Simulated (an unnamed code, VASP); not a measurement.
**K2Be3Pd in VASP and in the unnamed code**

```
CELL_PARAMETERS angstrom
3.71444 0.00000 0.00000
-1.85722 3.21680 0.00000
0.00000 0.00000 10.82600
ATOMIC_POSITIONS crystal
K 0.33333 0.66667 0.22173
K 0.66667 0.33333 0.77827
Be 0.00000 0.00000 0.50000
Be 0.66667 0.33333 0.49344
Be 0.33333 0.66667 0.50656
Pd 0.00000 0.00000 0.00000
```

Change from the starting cell: species swapped into the Li3LaSb2 type (P-3m1, No. 164).

Alike in both runs: functional PBE; k mesh 6 × 6 × 4; occupations gaussian, width 0.1 eV; no spin polarisation.

The unnamed code relaxed the structure, and its values are those at the end. VASP's run is a single point on that final structure, the one shown.

|  | VASP | unnamed code |
| --- | --- | --- |
| version | VASP 6.6.1 | unnamed code |
| potentials or method | VASP PAW PBE potentials, release 64 (K_sv, Be, Pd) | scalar-relativistic, plane waves, PAW |
| plane-wave cutoff (eV) | 520 | 420 |
| valence electrons in the cell | 34 | 42 |

VASP gave:

- gap on the k mesh at the Fermi level (eV): none
- pressure (GPa): 0.1

Q: What did the unnamed code give for the same quantities?

A: gap on the k mesh at the Fermi level (eV): none; pressure (GPa): 0.0.

A gap of «none» marks a metal or a gap that the smearing closes. VASP's potentials hold 34 valence electrons a cell and the unnamed code's 42, so a difference there can come from the potentials and not from the codes.

Run times:

- unnamed code: 278 s of wall time on 1 thread of an Intel Xeon at 2.5 GHz (Skylake/Cascade Lake), started by `dft run input.yaml --threads 1 --pin off --max-ram 2560MiB --backend cpu --events-out ev --progress --plain --runs-dir out`.

Each time is that of a single run on a shared host, so it is rough. The unnamed code's time covers its whole relaxation, of 21 steps. The unnamed code was a development build.
